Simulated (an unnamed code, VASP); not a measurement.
## Two plane-wave programs on Si2W

The input POSCAR:

```
Si2W
1.0
   -1.6069000000      1.6069000000      3.9149500000
    1.6069000000     -1.6069000000      3.9149500000
    1.6069000000      1.6069000000     -3.9149500000
W Si
1 2
Direct
    0.0000000000      0.0000000000      0.0000000000
    0.6653000000      0.6653000000      0.0000000000
    0.3347000000      0.3347000000      0.0000000000
```

Contents of INCAR.step1:

```
SYSTEM = Si2W
ALGO     = Normal         ! electronic algorithm
EDIFF    = 1E-5           ! SCF threshold, eV
ENCUT    = 450            ! plane-wave cutoff, eV
GGA      = PE             ! functional
GGA_COMPAT= .FALSE.      
ISIF     = 2              ! what is computed and relaxed
ISMEAR   = -1             ! smearing method
KPAR     = 8            
LASPH    = .TRUE.         ! aspherical terms in the spheres
LREAL    = .FALSE.        ! projectors in reciprocal space
LWAVE    = .TRUE.         ! write WAVECAR
NBANDS   = 18             ! bands
NELM     = 120            ! most SCF steps
PREC     = Accurate       ! precision mode
SIGMA    = 0.05           ! smearing width, eV
```

The input INCAR.step2:

```
SYSTEM = Si2W
AEXX     = 0.35           ! exact-exchange fraction
ALGO     = Normal         ! electronic algorithm
EDIFF    = 1E-6           ! SCF threshold, eV
ENCUT    = 450            ! plane-wave cutoff, eV
GGA      = PE             ! functional
GGA_COMPAT= .FALSE.      
HFSCREEN = 0.2078699      ! screening, 1/A
ISIF     = 2              ! what is computed and relaxed
ISMEAR   = -1             ! smearing method
ISTART   = 1            
KPAR     = 8            
LASPH    = .TRUE.         ! aspherical terms in the spheres
LCHARG   = .TRUE.         ! write CHGCAR
LHFCALC  = .TRUE.         ! exact exchange
LREAL    = .FALSE.        ! projectors in reciprocal space
LVHAR    = .TRUE.       
LWAVE    = .FALSE.        ! write WAVECAR
NBANDS   = 18             ! bands
NELM     = 120            ! most SCF steps
PREC     = Accurate       ! precision mode
PRECFOCK = Normal       
SIGMA    = 0.05           ! smearing width, eV
```

The input KPOINTS:

```
k-points
0
G
  7 7 7
  0 0 0
```

Contents of input.yaml:

```yaml
crystal:
  lattice:
    - [-1.6069, 1.6069, 3.91495]
    - [1.6069, -1.6069, 3.91495]
    - [1.6069, 1.6069, -3.91495]
  atoms:
    - { symbol: W, position: [0.0, 0.0, 0.0] }
    - { symbol: Si, position: [0.6653, 0.6653, 0.0] }
    - { symbol: Si, position: [0.3347, 0.3347, 0.0] }
hamiltonian:
  xc:
    exchange: pbe
    correlation: pbe
    exx: { coeff: 0.35, omega: 0.2078699 }
  pseudopotentials: { kind: paw }
kpoints:
  mp_grid: { grid: [7, 7, 7] }
scf:
  occupations: { method: fermi_dirac, width: 0.05 }
output:
  forces: true
  stress: true
  eigenvalues: true
  write_density: true
  write_potential: true
  elf: true
  volumetric_format: npy
```

Alike in both runs: task single point; functional PBE-based screened hybrid with a share of 0.35 of exact exchange and HFSCREEN = 0.2078699; k mesh 7 × 7 × 7; occupations fermi-dirac, width 0.05 eV; no spin polarisation.

|  | VASP | unnamed code |
| --- | --- | --- |
| version | VASP 6.6.1 | unnamed code |
| potentials or method | VASP PAW PBE potentials, release 64 (W_sv, Si) | unnamed-code PAW |
| plane-wave cutoff (eV) | 450 | 420 |
| valence electrons in the cell | 22 | 22 |

```tsv
	VASP	unnamed code	unnamed code less VASP
gap on the k mesh at the Fermi level (eV)	none	none	-
pressure (GPa)	-5.2	-4.4	+0.85
traceless stress, the component that is largest in VASP (GPa)	-1.27	-1.09	+0.183
rms of the force components (eV/Å)	0.089	0.083	-0.0057
```

VASP's potentials were made for PBE, not for PBE-based screened hybrid. Atom by atom the forces differ by 0.006 eV/Å (rms over components). A gap of «none» marks a metal or a gap that the smearing closes. With one functional, cell and mesh, what is left measures potentials, basis and numerics.

The k mesh is coarse, so the values compare programs but aren't converged. Spin-orbit coupling is off throughout.

How long it took:

|  | VASP | unnamed code |
| --- | --- | --- |
| wall time | not given | 37 s |
| run on | 8 cores (one MPI rank each) | 2 threads |
| processor | AMD EPYC 9R45 (Zen 5) | Arm Neoverse V2 |
| launch command | `mpirun -np 8 vasp_std > vasp.out` | `dft run input.yaml --threads 2 --pin off --max-ram 5632MiB --backend cpu --events-out ev --progress --plain --runs-dir out` |

Each run was timed once on a shared host, so it is rough. A time includes anything else that the run computed. The unnamed code was a development build. These times show the scale of the cost.
